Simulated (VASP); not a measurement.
# Hf (P6/mmm) in VASP: single point with PBEsol

Aim: the single point of Hf with PBEsol.

Program: VASP 6.6.1. These are calculated values, not measurements. Logs are shortened: lines on timing, memory, paths and dates and some standing lists are left out, and cuts for length are marked.

## 1. The cell of the first run

Symmetry: P6/mmm, No. 191, hexagonal system. The conventional cell has a = 4.919 Å, b = 4.919 Å, c = 3.061 Å, α = 90.00°, β = 90.00°, γ = 120.00°. Within 3.7 Å of Hf (site symmetry -6m2) lie 11 Hf at 2.84 to 3.23 Å. Within 4.0 Å of Hf (site symmetry 6/mmm) lie 14 Hf at 3.06 to 3.23 Å.

This isn't the form of Hf at room conditions, which is hcp.

## 2. Single point, PBEsol

Contents of INCAR:

```
SYSTEM = Hf
ALGO     = Normal         ! electronic algorithm
EDIFF    = 1E-6           ! SCF threshold, eV
ENCUT    = 500            ! plane-wave cutoff, eV
GGA      = PS             ! functional
GGA_COMPAT= .FALSE.      
ISIF     = 2              ! what is computed and relaxed
ISMEAR   = 0              ! smearing method
LASPH    = .TRUE.         ! aspherical terms in the spheres
LCHARG   = .FALSE.        ! write CHGCAR
LREAL    = .FALSE.        ! projectors in reciprocal space
LWAVE    = .FALSE.        ! write WAVECAR
NBANDS   = 22             ! bands
NELM     = 120            ! most SCF steps
PREC     = Accurate       ! precision mode
SIGMA    = 0.1            ! smearing width, eV
```

Contents of KPOINTS:

```
k-points
0
G
  3 3 6
  0 0 0
```

Contents of POSCAR:

```
Hf
1.0
    4.9192924111      0.0000000000      0.0000000000
   -2.4596462055      4.2602321967      0.0000000000
    0.0000000000      0.0000000000      3.0609753721
Hf
3
Direct
    0.6666666667      0.3333333333      0.5000000000
    0.3333333333      0.6666666667      0.5000000000
    0.0000000000      0.0000000000      0.0000000000
```

Potentials or basis: VASP PAW PBE potentials, release 64 (Hf_pv).

Started as:

```console
$ cat potpaw_PBE.64/Hf_pv/POTCAR > POTCAR
$ mpirun -np 1 vasp_std > vasp.out
```

OUTCAR:

```text
SYSTEM = Hf
   EDIFF = 1E-6
   ENCUT = 500
   GGA = PS
   ISIF = 2
   ISMEAR = 0
   LASPH = .TRUE.
   LREAL = .FALSE.
   NELM = 120
   PREC = Accurate

 ion  position               nearest neighbor table
   1  0.667  0.333  0.500-   2 2.84   2 2.84   2 2.84   3 3.23   3 3.23   3 3.23   3 3.23   3 3.23
                             3 3.23
   2  0.333  0.667  0.500-   1 2.84   1 2.84   1 2.84   3 3.23   3 3.23   3 3.23   3 3.23   3 3.23
                             3 3.23
   3  0.000  0.000  0.000-   1 3.23   2 3.23   1 3.23   2 3.23   1 3.23   1 3.23   2 3.23   2 3.23
                             1 3.23   1 3.23   2 3.23   2 3.23

  LATTYP: Found a hexagonal cell.
 ALAT       =     4.9192924111
 C/A-ratio  =     0.6222389556

  Lattice vectors:

 A1 = (   4.9192924111,   0.0000000000,   0.0000000000)
 A2 = (  -2.4596462055,   4.2602321967,   0.0000000000)
 A3 = (   0.0000000000,   0.0000000000,   3.0609753721)

Analysis of symmetry for initial positions (statically):
=====================================================================
 Subroutine PRICEL returns:
 Original cell was already a primitive cell.

 Routine SETGRP: Setting up the symmetry group for a
 hexagonal supercell.

 Subroutine GETGRP returns: Found 24 space group operations
 (whereof 24 operations were pure point group operations)
 out of a pool of 24 trial point group operations.

The static configuration has the point symmetry D_6h.

Analysis of symmetry for dynamics (positions and initial velocities):
=====================================================================
 Subroutine PRICEL returns:
 Original cell was already a primitive cell.

 Routine SETGRP: Setting up the symmetry group for a
 hexagonal supercell.

 Subroutine GETGRP returns: Found 24 space group operations
 (whereof 24 operations were pure point group operations)
 out of a pool of 24 trial point group operations.

The dynamic configuration has the point symmetry D_6h.

 Subroutine INISYM returns: Found 24 space group operations
 (whereof 24 operations are pure point group operations),
 and found     1 'primitive' translations

----------------------------------------------------------------------------------------

                                     Primitive cell

  volume of cell :      64.1499

  direct lattice vectors                    reciprocal lattice vectors
     4.919292411  0.000000000  0.000000000     0.203281268  0.117364495  0.000000000
    -2.459646205  4.260232197  0.000000000     0.000000000  0.234728990  0.000000000
     0.000000000  0.000000000  3.060975372     0.000000000  0.000000000  0.326693252

  length of vectors
     4.919292411  4.919292411  3.060975372     0.234728990  0.234728990  0.326693252

  position of ions in fractional coordinates (direct lattice)
     0.666666667  0.333333333  0.500000000
     0.333333333  0.666666667  0.500000000
     0.000000000  0.000000000  0.000000000

  ion indices of the primitive-cell ions
   primitive index   ion index
                 1           1
                 2           2
                 3           3

----------------------------------------------------------------------------------------

 KPOINTS: k-points

Automatic generation of k-mesh.
 Grid dimensions read from file:
 generate k-points for:    3    3    6

 Generating k-lattice:

  Cartesian coordinates                     Fractional coordinates (reciprocal lattice)
     0.067760423  0.039121498  0.000000000     0.333333333  0.000000000  0.000000000
     0.000000000  0.078242997  0.000000000     0.000000000  0.333333333  0.000000000
     0.000000000  0.000000000  0.054448875     0.000000000  0.000000000  0.166666667

  Length of vectors
     0.078242997  0.078242997  0.054448875

  Shift w.r.t. Gamma in fractional coordinates (k-lattice)
     0.000000000  0.000000000  0.000000000

 Subroutine IBZKPT returns following result:
 ===========================================

 Found     12 irreducible k-points:

 Following reciprocal coordinates:
            Coordinates               Weight
  0.000000  0.000000  0.000000      1.000000
  0.333333 -0.000000  0.000000      6.000000
  0.333333  0.333333  0.000000      2.000000
  0.000000  0.000000  0.166667      2.000000
  0.333333 -0.000000  0.166667     12.000000
  0.333333  0.333333  0.166667      4.000000
  0.000000  0.000000  0.333333      2.000000
  0.333333 -0.000000  0.333333     12.000000
  0.333333  0.333333  0.333333      4.000000
  0.000000  0.000000  0.500000      1.000000
  0.333333 -0.000000  0.500000      6.000000
  0.333333  0.333333  0.500000      2.000000
   k-points           NKPTS =     12   k-points in BZ     NKDIM =     12   number of bands    NBANDS=     22
   number of dos      NEDOS =    301   number of ions     NIONS =      3
   total plane-waves  NPLWV =  31104
   dimension x,y,z NGX =    36 NGY =   36 NGZ =   24
   dimension x,y,z NGXF=    72 NGYF=   72 NGZF=   48
   ions per type =               3
   NGX,Y,Z   is equivalent  to a cutoff of  12.17, 12.17, 13.03 a.u.
   NGXF,Y,Z  is equivalent  to a cutoff of  24.33, 24.33, 26.07 a.u.
 SYSTEM =  Hf
   PREC   = accura    normal or accurate (medium, high low for compatibility)
   ISTART =      0    job   : 0-new  1-cont  2-samecut
   ICHARG =      2    charge: 1-file 2-atom 10-const
   ISPIN  =      1    spin polarized calculation?
   LNONCOLLINEAR =      F non collinear calculations
   LSORBIT =      F    spin-orbit coupling
   LASPH  =      T    aspherical Exc in radial PAW
   ENCUT  =  500.0 eV  36.75 Ry    6.06 a.u.   8.97  8.97  5.58*2*pi/ulx,y,z
   NELM   =    120;   NELMIN=  2; NELMDL= -5     # of ELM steps
   EDIFF  = 0.1E-05   stopping-criterion for ELM
   LREAL  =      F    real-space projection
   EDIFFG = 0.1E-04   stopping-criterion for IOM
   NSW    =      0    number of steps for IOM
   IBRION =     -1    ionic relax: 0-MD 1-quasi-New 2-CG
   NFREE  =      0    steps in history (QN), initial steepest desc. (CG)
   ISIF   =      2    stress and relaxation
   ISYM   =      2    0-nonsym 1-usesym 2-fastsym
   POTIM  = 0.5000    time-step for ionic-motion
   TEBEG  =    0.0;   TEEND  =   0.0 temperature during run
   PSTRESS=    0.0 pullay stress
   NELECT =      30.0000    total number of electrons
   NUPDOWN=      -1.0000    fix difference up-down
   EMIN   =  10.00;   EMAX   =-10.00  energy-range for DOS
   EFERMI =   0.00;   METHOD = LEGACY
   ISMEAR =     0;   SIGMA  =   0.10  broadening in eV -4-tet -1-fermi 0-gaus
   EFERMI_NEDOS =   21; number of points for ismear=-14 and -15
   IALGO  =     38    algorithm
   IMIX   =      4    mixing-type and parameters
     AMIX     =   0.40;   BMIX     =  1.00
     AMIX_MAG =   1.60;   BMIX_MAG =  1.00
  volume/ion in A,a.u.               =      21.38       144.30
  Fermi-wavevector in a.u.,A,eV,Ry     =   1.270720  2.401313 21.969740  1.614730
  Thomas-Fermi vector in A             =   2.403692
   LORBIT       =      0    0 simple, 1 ext, 2 COOP (PROOUT), +10 PAW based schemes
   GGA     = PS    functional components
   LHFCALC =     F    Hartree Fock is set to
   AEXX    =    0.0000 exact exchange contribution
   IVDW    =     0    specifies the selected vdW correction
   LEPSILON=     F    determine dielectric tensor
   LRPA    =     F    only Hartree local field effects (RPA)
 non-spin polarized calculation
 Gauss-broadening in eV      SIGMA  =   0.10
  energy-cutoff  :      500.00
  volume of cell :       64.15
 maximum number of plane-waves:      1641
 NGX is ok and might be reduce to    36

 number of electron      29.9999996 magnetization

 Free energy of the ion-electron system (eV)
  ---------------------------------------------------
  ext. energy  EPLUGINS =         0.00000000
  ---------------------------------------------------
  free energy    TOTEN  =       -31.43769207 eV

  energy without entropy =      -31.42515189  energy(sigma->0) =      -31.43142198

 E-fermi :   4.9427     XC(G=0): -11.5992

 val. band max:        4.9153297028   @ k =   0.3333   0.3333   0.3333
 cond. band min:       5.0592461288   @ k =   0.3333   0.3333   0.0000
 fundamental gap:      0.1439164260
 Fermi energy:         4.9426500850

 k-point     1 :       0.0000    0.0000    0.0000
  band No.  band energies     occupation
      1     -25.7117      2.00000
      2     -25.7117      2.00000
      3     -25.6788      2.00000
      4     -25.6788      2.00000
      5     -25.3161      2.00000
      6     -25.0515      2.00000
[... 14 lines left out ...]
     21       7.8242      0.00000
     22       7.8388      0.00000

 k-point     2 :       0.3333   -0.0000    0.0000
  band No.  band energies     occupation
      1     -25.9488      2.00000
      2     -25.7614      2.00000
      3     -25.4265      2.00000
      4     -25.4206      2.00000
      5     -25.2765      2.00000
      6     -25.0851      2.00000
[... 14 lines left out ...]
     21       8.3220      0.00000
     22       9.1918      0.00000

 k-point     3 :       0.3333    0.3333    0.0000
  band No.  band energies     occupation
      1     -25.8127      2.00000
      2     -25.7325      2.00000
      3     -25.7325      2.00000
      4     -25.2565      2.00000
      5     -25.1995      2.00000
      6     -25.1995      2.00000
[... 14 lines left out ...]
     21       7.2955      0.00000
     22       9.7051      0.00000
[... 176 lines left out ...]
 k-point    11 :       0.3333   -0.0000    0.5000
  band No.  band energies     occupation
      1     -25.9152      2.00000
      2     -25.8121      2.00000
      3     -25.6832      2.00000
      4     -25.5533      2.00000
      5     -25.5290      2.00000
      6     -25.4579      2.00000
[... 14 lines left out ...]
     21       9.5767      0.00000
     22       9.7218      0.00000

 k-point    12 :       0.3333    0.3333    0.5000
  band No.  band energies     occupation
      1     -26.0279      2.00000
      2     -25.7482      2.00000
      3     -25.7482      2.00000
      4     -25.5317      2.00000
      5     -25.3904      2.00000
      6     -25.3904      2.00000
[... 14 lines left out ...]
     21       8.2146      0.00000
     22       9.7098      0.00000

------------------------ aborting loop because EDIFF is reached ----------------------------------------

  FORCE on cell =-STRESS in cart. coord.  units (eV):
  Direction    XX          YY          ZZ          XY          YZ          ZX
  --------------------------------------------------------------------------------------
  -------------------------------------------------------------------------------------
  Total       -0.3983804     -0.3983804     -0.0696571     -0.0000000     -0.0000000      0.0000000
  in kB       -9.9497649     -9.9497649     -1.7397244     -0.0000000     -0.0000000      0.0000000
  external PRESSURE =      -7.2130847 kB  Pullay stress =       0.0000000 kB

 VOLUME and BASIS-vectors are now :
 -----------------------------------------------------------------------------
  energy-cutoff  :      500.00
  volume of cell :       64.15
      direct lattice vectors                 reciprocal lattice vectors
     4.919292411  0.000000000  0.000000000     0.203281268  0.117364495  0.000000000
    -2.459646205  4.260232197  0.000000000     0.000000000  0.234728990  0.000000000
     0.000000000  0.000000000  3.060975372     0.000000000  0.000000000  0.326693252

 POSITION                                       TOTAL-FORCE (eV/Angst)
 -----------------------------------------------------------------------------------
      2.45965      1.42008      1.53049         0.000000      0.000000      0.000000
     -0.00000      2.84015      1.53049        -0.000000     -0.000000     -0.000000
      0.00000      0.00000      0.00000         0.000000      0.000000      0.000000
 -----------------------------------------------------------------------------------
    total drift:                                0.000000      0.000000     -0.000000

  FREE ENERGIE OF THE ION-ELECTRON SYSTEM (eV)
  ---------------------------------------------------
  free  energy   TOTEN  =       -31.4376920664 eV

  energy  without entropy=      -31.4251518892  energy(sigma->0) =      -31.43142198
```

Wall time 19 s (1 thread of Intel Xeon 8259CL, shared host); peak memory 0.17 GiB.

What came out:

| Property | Result |
| --- | --- |
| Free energy | -31.4377 eV |
| Pressure | -0.7 GPa |
| Band gap on the k mesh | zero (bands 15 and 16 overlap by 0.86 eV) |

Caveat: the k points lie up to 0.49 Å⁻¹ apart, too coarse for converged energies and pressures of a metal; the PAW data sets were made with another functional, which shifts forces and pressure a little; spin-orbit coupling is left out, which moves the levels of the heavy elements.

The gap in the log of VASP goes by the Fermi energy; the results here count the filled bands.